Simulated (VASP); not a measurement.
# Zr (Cmcm) in VASP: a series of runs

Zr is run at these levels: PBEsol; tasks: single point.

Program: VASP 6.6.1. These are calculated values, not measurements. Logs are shortened: lines on timing, memory, paths and dates and some standing lists are left out, and cuts for length are marked.

### 1 The cell of the first run

The structure is orthorhombic, space group Cmcm (No. 63). The conventional cell has a = 3.345 Å, b = 5.598 Å, c = 5.147 Å, α = 90.00°, β = 90.00°, γ = 90.00°. Zr (site symmetry m2m) has 12 Zr at 3.18 to 3.35 Å within 4.2 Å.

### 2 Single point, PBEsol (strain +0.0350 x Voigt [1, 0, 0, 0, 0, 0])

INCAR reads:

```
PREC = Accurate
ENCUT = 520
EDIFF = 1E-6
ISMEAR = 0
SIGMA = 0.15
LREAL = False
LASPH = True
NELM = 100
ALGO = Fast
ISIF = 2
LWAVE = False
LCHARG = False
GGA = PS
NBANDS = 19
```

KPOINTS reads:

```
Automatic mesh
0
Gamma
  18 18 10
```

POSCAR reads:

```
Zr
1.0
    3.3451181603      0.0000000000      0.0000000000
   -1.6725590801      2.7989925657      0.0000000000
    0.0000000000      0.0000000000      5.1470000000
Zr
2
Direct
    0.3333333333      0.6666666667      0.2500000000
    0.6666666667      0.3333333333      0.7500000000
```

Potentials or basis: VASP PAW PBE potentials, release 64 (Zr_sv).

Run with:

```
cat potpaw_PBE.64/Zr_sv/POTCAR > POTCAR
mpirun -np 1 vasp_std > vasp.out
```

OUTCAR:

```text
PREC = Accurate
   ENCUT = 520
   EDIFF = 1E-6
   ISMEAR = 0
   LREAL = False
   LASPH = True
   NELM = 100
   ISIF = 2
   GGA = PS

 ion  position               nearest neighbor table
   1  0.333  0.667  0.250-   2 3.18   2 3.18   2 3.21   2 3.21   2 3.21   2 3.21
   2  0.667  0.333  0.750-   1 3.18   1 3.18   1 3.21   1 3.21   1 3.21   1 3.21

  Warning from LATTYP: Monoclinic adjustment (A1->A3, A2->A1, A3->A2)!
  LATTYP: Found a base centered orthorhombic cell.
 ALAT       =     3.3451181603
 B/A-ratio  =     1.6734790411
 C/A-ratio  =     1.5386601469

  Lattice vectors:

 A1 = (   1.6725590801,  -2.7989925657,   0.0000000000)
 A2 = (   1.6725590802,   2.7989925657,   0.0000000000)
 A3 = (   0.0000000000,   0.0000000000,   5.1470000000)

Analysis of symmetry for initial positions (statically):
=====================================================================
 Subroutine PRICEL returns:
 Original cell was already a primitive cell.

 Routine SETGRP: Setting up the symmetry group for a
 base centered orthorhombic supercell.

 Subroutine GETGRP returns: Found  8 space group operations
 (whereof  4 operations were pure point group operations)
 out of a pool of  8 trial point group operations.

The static configuration has the point symmetry C_2h.
 The point group associated with its full space group is D_2h.

Analysis of symmetry for dynamics (positions and initial velocities):
=====================================================================
 Subroutine PRICEL returns:
 Original cell was already a primitive cell.

 Routine SETGRP: Setting up the symmetry group for a
 base centered orthorhombic supercell.

 Subroutine GETGRP returns: Found  8 space group operations
 (whereof  4 operations were pure point group operations)
 out of a pool of  8 trial point group operations.

The dynamic configuration has the point symmetry C_2h.
 The point group associated with its full space group is D_2h.

 Subroutine INISYM returns: Found  8 space group operations
 (whereof  4 operations are pure point group operations),
 and found     1 'primitive' translations

----------------------------------------------------------------------------------------

                                     Primitive cell

  volume of cell :      48.1912

  direct lattice vectors                    reciprocal lattice vectors
     3.345118160  0.000000000  0.000000000     0.298943102  0.178635701  0.000000000
    -1.672559080  2.798992566  0.000000000     0.000000000  0.357271403  0.000000000
     0.000000000  0.000000000  5.147000000     0.000000000  0.000000000  0.194287935

  length of vectors
     3.345118160  3.260646141  5.147000000     0.348249468  0.357271403  0.194287935

  position of ions in fractional coordinates (direct lattice)
     0.333333333  0.666666667  0.250000000
     0.666666667  0.333333333  0.750000000

  ion indices of the primitive-cell ions
   primitive index   ion index
                 1           1
                 2           2

----------------------------------------------------------------------------------------

 KPOINTS: Automatic mesh

Automatic generation of k-mesh.
 Grid dimensions read from file:
 generate k-points for:   18   18   10

 Generating k-lattice:

  Cartesian coordinates                     Fractional coordinates (reciprocal lattice)
     0.016607950  0.009924206  0.000000000     0.055555556 -0.000000000  0.000000000
     0.000000000  0.019848411  0.000000000     0.000000000  0.055555556  0.000000000
     0.000000000  0.000000000  0.019428793     0.000000000  0.000000000  0.100000000

  Length of vectors
     0.019347193  0.019848411  0.019428793

  Shift w.r.t. Gamma in fractional coordinates (k-lattice)
     0.000000000  0.000000000  0.000000000

 Subroutine IBZKPT returns following result:
 ===========================================

 Found    546 irreducible k-points:

 Following reciprocal coordinates:
            Coordinates               Weight
  0.000000  0.000000  0.000000      1.000000
  0.055556  0.000000  0.000000      4.000000
  0.111111  0.000000  0.000000      4.000000
  0.166667  0.000000  0.000000      4.000000
  0.222222 -0.000000  0.000000      4.000000
  0.277778  0.000000  0.000000      4.000000
[... 16 lines left out ...]
 -0.333333  0.055556  0.000000      4.000000
 -0.277778  0.055556  0.000000      4.000000
 [... further k-points ...]
   k-points           NKPTS =    546   k-points in BZ     NKDIM =    546   number of bands    NBANDS=     19
   number of dos      NEDOS =    301   number of ions     NIONS =      2
   total plane-waves  NPLWV =  26880
   dimension x,y,z NGX =    28 NGY =   24 NGZ =   40
   dimension x,y,z NGXF=    56 NGYF=   48 NGZF=   80
   ions per type =               2
   NGX,Y,Z   is equivalent  to a cutoff of  13.92, 12.24, 12.92 a.u.
   NGXF,Y,Z  is equivalent  to a cutoff of  27.83, 24.47, 25.84 a.u.
 SYSTEM =  unknown system
   PREC   = accura    normal or accurate (medium, high low for compatibility)
   ISTART =      0    job   : 0-new  1-cont  2-samecut
   ICHARG =      2    charge: 1-file 2-atom 10-const
   ISPIN  =      1    spin polarized calculation?
   LNONCOLLINEAR =      F non collinear calculations
   LSORBIT =      F    spin-orbit coupling
   LASPH  =      T    aspherical Exc in radial PAW
   ENCUT  =  520.0 eV  38.22 Ry    6.18 a.u.   6.22  6.06  9.57*2*pi/ulx,y,z
   NELM   =    100;   NELMIN=  2; NELMDL= -5     # of ELM steps
   EDIFF  = 0.1E-05   stopping-criterion for ELM
   LREAL  =      F    real-space projection
   EDIFFG = 0.1E-04   stopping-criterion for IOM
   NSW    =      0    number of steps for IOM
   IBRION =     -1    ionic relax: 0-MD 1-quasi-New 2-CG
   NFREE  =      0    steps in history (QN), initial steepest desc. (CG)
   ISIF   =      2    stress and relaxation
   ISYM   =      2    0-nonsym 1-usesym 2-fastsym
   POTIM  = 0.5000    time-step for ionic-motion
   TEBEG  =    0.0;   TEEND  =   0.0 temperature during run
   PSTRESS=    0.0 pullay stress
   NELECT =      24.0000    total number of electrons
   NUPDOWN=      -1.0000    fix difference up-down
   EMIN   =  10.00;   EMAX   =-10.00  energy-range for DOS
   EFERMI =   0.00;   METHOD = LEGACY
   ISMEAR =     0;   SIGMA  =   0.15  broadening in eV -4-tet -1-fermi 0-gaus
   EFERMI_NEDOS =   21; number of points for ismear=-14 and -15
   IALGO  =     68    algorithm
   IMIX   =      4    mixing-type and parameters
     AMIX     =   0.40;   BMIX     =  1.00
     AMIX_MAG =   1.60;   BMIX_MAG =  1.00
  volume/ion in A,a.u.               =      24.10       162.60
  Fermi-wavevector in a.u.,A,eV,Ry     =   1.297646  2.452195 22.910636  1.683884
  Thomas-Fermi vector in A             =   2.429025
   LORBIT       =      0    0 simple, 1 ext, 2 COOP (PROOUT), +10 PAW based schemes
   GGA     = PS    functional components
   LHFCALC =     F    Hartree Fock is set to
   AEXX    =    0.0000 exact exchange contribution
   IVDW    =     0    specifies the selected vdW correction
   LEPSILON=     F    determine dielectric tensor
   LRPA    =     F    only Hartree local field effects (RPA)
 non-spin polarized calculation
 RMM-DIIS sequential band-by-band and
 Gauss-broadening in eV      SIGMA  =   0.15
  energy-cutoff  :      520.00
  volume of cell :       48.19
 maximum number of plane-waves:      1316
 NGX is ok and might be reduce to    28

 number of electron      24.0000000 magnetization

 Free energy of the ion-electron system (eV)
  ---------------------------------------------------
  ext. energy  EPLUGINS =         0.00000000
  ---------------------------------------------------
  free energy    TOTEN  =       -18.09966690 eV

  energy without entropy =      -18.07632874  energy(sigma->0) =      -18.08799782

 E-fermi :   8.4860     XC(G=0): -11.0450

 val. band max:        8.4859507478   @ k =   0.4444   0.1667   0.3000
 cond. band min:       8.4873819053   @ k =   0.3333   0.2778   0.3000
 fundamental gap:      0.0014311576
 Fermi energy:         8.4860053391

 k-point     1 :       0.0000    0.0000    0.0000
  band No.  band energies     occupation
      1     -40.3218      2.00000
      2     -40.1775      2.00000
      3     -18.8327      2.00000
      4     -18.0602      2.00000
      5     -18.0266      2.00000
      6     -17.9203      2.00000
[... 11 lines left out ...]
     18      10.5031      0.00000
     19      12.6712      0.00000

 k-point     2 :       0.0556    0.0000    0.0000
  band No.  band energies     occupation
      1     -40.3189      2.00000
      2     -40.1765      2.00000
      3     -18.8244      2.00000
      4     -18.0743      2.00000
      5     -18.0358      2.00000
      6     -17.9345      2.00000
[... 11 lines left out ...]
     18      10.4228      0.00000
     19      12.8215      0.00000

 k-point     3 :       0.1111    0.0000    0.0000
  band No.  band energies     occupation
      1     -40.3105      2.00000
      2     -40.1737      2.00000
      3     -18.7997      2.00000
      4     -18.1208      2.00000
      5     -18.0559      2.00000
      6     -17.9827      2.00000
[... 11 lines left out ...]
     18      10.4452      0.00000
     19      12.9762      0.00000

 k-point     4 :       0.1667    0.0000    0.0000
  band No.  band energies     occupation
      1     -40.2973      2.00000
      2     -40.1696      2.00000
      3     -18.7601      2.00000
      4     -18.1966      2.00000
      5     -18.0810      2.00000
      6     -18.0599      2.00000
[... 11 lines left out ...]
     18      10.7449      0.00000
     19      13.1488      0.00000

 k-point     5 :       0.2222   -0.0000    0.0000
  band No.  band energies     occupation
      1     -40.2806      2.00000
      2     -40.1650      2.00000
      3     -18.7083      2.00000
      4     -18.2910      2.00000
      5     -18.1534      2.00000
      6     -18.1093      2.00000
[... 11 lines left out ...]
     18      11.1663      0.00000
     19      13.3133      0.00000
[... 334 lines left out ...]
      2     -40.1581      2.00000
      3     -18.5833      2.00000
      4     -18.4901      2.00000
      5     -18.4263      2.00000
      6     -18.2062      2.00000
[... 11 lines left out ...]
     18      13.2933      0.00000
     19      13.5984      0.00000

 k-point    22 :      -0.3889    0.0556    0.0000
  band No.  band energies     occupation
      1     -40.2339      2.00000
      2     -40.1580      2.00000
      3     -18.5478      2.00000
      4     -18.5181      2.00000
      5     -18.3680      2.00000
      6     -18.1881      2.00000
[... 11 lines left out ...]
     18      12.6909      0.00000
     19      13.5486      0.00000

 k-point    23 :      -0.3333    0.0556    0.0000
  band No.  band energies     occupation
      1     -40.2519      2.00000
      2     -40.1598      2.00000
      3     -18.6123      2.00000
      4     -18.4312      2.00000
      5     -18.2923      2.00000
      6     -18.1604      2.00000
[... 11 lines left out ...]
     18      12.1108      0.00000
     19      13.4702      0.00000

 k-point    24 :      -0.2778    0.0556    0.0000
  band No.  band energies     occupation
      1     -40.2707      2.00000
      2     -40.1631      2.00000
      3     -18.6754      2.00000
      4     -18.3335      2.00000
      5     -18.2103      2.00000
      6     -18.1231      2.00000
[... 11 lines left out ...]
     18      11.5678      0.00000
     19      13.3617      0.00000

 [... further k-points ...]
[... 5 lines left out ...]
  --------------------------------------------------------------------------------------
  -------------------------------------------------------------------------------------
  Total       -2.3681351     -1.5619550     -1.5192191     -0.0000000     -0.0000000      0.0000000
  in kB      -78.7317106    -51.9292125    -50.5083994     -0.0000000     -0.0000000      0.0000000
  external PRESSURE =     -60.3897742 kB  Pullay stress =       0.0000000 kB

 VOLUME and BASIS-vectors are now :
 -----------------------------------------------------------------------------
  energy-cutoff  :      520.00
  volume of cell :       48.19
      direct lattice vectors                 reciprocal lattice vectors
     3.345118160  0.000000000  0.000000000     0.298943102  0.178635701  0.000000000
    -1.672559080  2.798992566  0.000000000     0.000000000  0.357271403  0.000000000
     0.000000000  0.000000000  5.147000000     0.000000000  0.000000000  0.194287935

 POSITION                                       TOTAL-FORCE (eV/Angst)
 -----------------------------------------------------------------------------------
     -0.00000      1.86600      1.28675        -0.000000     -0.068262      0.000000
      1.67256      0.93300      3.86025         0.000000      0.068262      0.000000
 -----------------------------------------------------------------------------------
    total drift:                               -0.000000      0.000000     -0.000000

  FREE ENERGIE OF THE ION-ELECTRON SYSTEM (eV)
  ---------------------------------------------------
  free  energy   TOTEN  =       -18.0996668987 eV

  energy  without entropy=      -18.0763287417  energy(sigma->0) =      -18.08799782
```

It took 5.5 min on 1 thread of Intel Xeon 6975P-C (Granite Rapids), shared host; peak memory 0.48 GiB.

Results:

- Free energy: -18.0997 eV
- Pressure: -6.0 GPa
- Largest force: 0.068 eV/Å
- Band gap on the k mesh: zero (bands 12 and 13 overlap by 1.36 eV)

Forces on the atoms (eV/Å):
```
Zr   0.000 -0.068  0.000
Zr   0.000  0.068  0.000
```

Stress tensor (GPa, compression positive):
```
-7.87  0.00  0.00
 0.00 -5.19  0.00
 0.00  0.00 -5.05
```

Caveat: the cell differs from its parent crystal (strain +0.0350 x Voigt [1, 0, 0, 0, 0, 0]); the cell stands under tension; the PAW data sets were made with another functional, which shifts forces and pressure a little.

### 3 Single point, PBEsol (strain +0.0400 x Voigt [1, 0, 0, 0, 0, 0])

INCAR reads:

```
PREC     = Accurate       # precision mode
ENCUT    = 520            # plane-wave cutoff, eV
EDIFF    = 1E-6           # SCF threshold, eV
ISMEAR   = 0              # smearing method
SIGMA    = 0.15           # smearing width, eV
LREAL    = F              # projectors in reciprocal space
LASPH    = T              # aspherical terms in the spheres
NELM     = 100            # most SCF steps
ALGO     = Fast           # electronic algorithm
ISIF     = 2              # what is computed and relaxed
LWAVE    = F              # write WAVECAR
LCHARG   = F              # write CHGCAR
GGA      = PS             # functional
NBANDS   = 19             # bands
```

KPOINTS is that of step 2.

POSCAR reads:

```
Zr
1.0
    3.3612781514      0.0000000000      0.0000000000
   -1.6806390757      2.7989925657      0.0000000000
    0.0000000000      0.0000000000      5.1470000000
Zr
2
Direct
    0.3333333333      0.6666666667      0.2500000000
    0.6666666667      0.3333333333      0.7500000000
```

Potentials or basis: VASP PAW PBE potentials, release 64 (Zr_sv).

Run with:

```
cat potpaw_PBE.64/Zr_sv/POTCAR > POTCAR
mpirun -np 1 vasp_std > vasp.out
```

OUTCAR:

```text
PREC = Accurate
   ENCUT = 520
   EDIFF = 1E-6
   ISMEAR = 0
   LREAL = F
   LASPH = T
   NELM = 100
   ISIF = 2
   GGA = PS

 ion  position               nearest neighbor table
   1  0.333  0.667  0.250-   2 3.18   2 3.18   2 3.21   2 3.21   2 3.21   2 3.21
   2  0.667  0.333  0.750-   1 3.18   1 3.18   1 3.21   1 3.21   1 3.21   1 3.21

  Warning from LATTYP: Monoclinic adjustment (A1->A3, A2->A1, A3->A2)!
  LATTYP: Found a base centered orthorhombic cell.
 ALAT       =     3.3612781514
 B/A-ratio  =     1.6654334688
 C/A-ratio  =     1.5312627424

[... 197 lines left out ...]
      5     -18.0931      2.00000
      6     -17.9907      2.00000
[... 505 lines left out ...]
      6     -18.1884      2.00000
[... 11 lines left out ...]
     18      11.5077      0.00000
     19      13.2884      0.00000

 [... further k-points ...]
[... 5 lines left out ...]
  --------------------------------------------------------------------------------------
  -------------------------------------------------------------------------------------
  Total       -2.5411836     -1.6463494     -1.6163373      0.0000000     -0.0000000      0.0000000
  in kB      -84.0787523    -54.4718632    -53.4788685      0.0000000     -0.0000000      0.0000000
  external PRESSURE =     -64.0098280 kB  Pullay stress =       0.0000000 kB

 VOLUME and BASIS-vectors are now :
 -----------------------------------------------------------------------------
  energy-cutoff  :      520.00
  volume of cell :       48.42
      direct lattice vectors                 reciprocal lattice vectors
     3.361278151  0.000000000  0.000000000     0.297505876  0.178635701  0.000000000
    -1.680639076  2.798992566  0.000000000     0.000000000  0.357271403  0.000000000
     0.000000000  0.000000000  5.147000000     0.000000000  0.000000000  0.194287935

 POSITION                                       TOTAL-FORCE (eV/Angst)
 -----------------------------------------------------------------------------------
     -0.00000      1.86600      1.28675        -0.000000     -0.079208      0.000000
      1.68064      0.93300      3.86025         0.000000      0.079208      0.000000
 -----------------------------------------------------------------------------------
    total drift:                               -0.000000      0.000000     -0.000000

  FREE ENERGIE OF THE ION-ELECTRON SYSTEM (eV)
  ---------------------------------------------------
  free  energy   TOTEN  =       -18.0879494669 eV

  energy  without entropy=      -18.0644721946  energy(sigma->0) =      -18.07621083
```

stdout:

```text
POSCAR found type information on POSCAR Zr
 POSCAR found :  1 types and       2 ions
 scaLAPACK will be used
 -----------------------------------------------------------------------------
|                                                                             |
|                                                                             |
|     You enforced a specific xc type in the INCAR file but a different       |
[... 37 lines left out ...]
WARNING in EDDRMM: call to ZHEGV failed, returncode =   8  4      8
WARNING in EDDRMM: call to ZHEGV failed, returncode =   6  3      8
WARNING in EDDRMM: call to ZHEGV failed, returncode =   8  4      7
WARNING in EDDRMM: call to ZHEGV failed, returncode =   6  3      3
WARNING in EDDRMM: call to ZHEGV failed, returncode =   6  3     10
WARNING in EDDRMM: call to ZHEGV failed, returncode =   6  3     17
WARNING in EDDRMM: call to ZHEGV failed, returncode =   6  3      3
```

Wall time 5.3 min (1 thread of Intel Xeon 6975P-C (Granite Rapids), shared host); peak memory 0.48 GiB.

Results:

```yaml
Free_energy: -18.0879 eV
Pressure: -6.4 GPa
Largest_force: 0.079 eV/Å
Band_gap_on_the_k_mesh: zero (bands 12 and 13 overlap by 1.39 eV)
```

Forces in eV/Å, atoms in the order of the input:
```
Zr   0.000 -0.079  0.000
Zr   0.000  0.079  0.000
```

Stress tensor (GPa, compression positive):
```
-8.41  0.00  0.00
 0.00 -5.45  0.00
 0.00  0.00 -5.35
```

Caveat: the cell differs from its parent crystal (strain +0.0400 x Voigt [1, 0, 0, 0, 0, 0]); the cell stands under tension; the PAW data sets were made with another functional, which shifts forces and pressure a little.
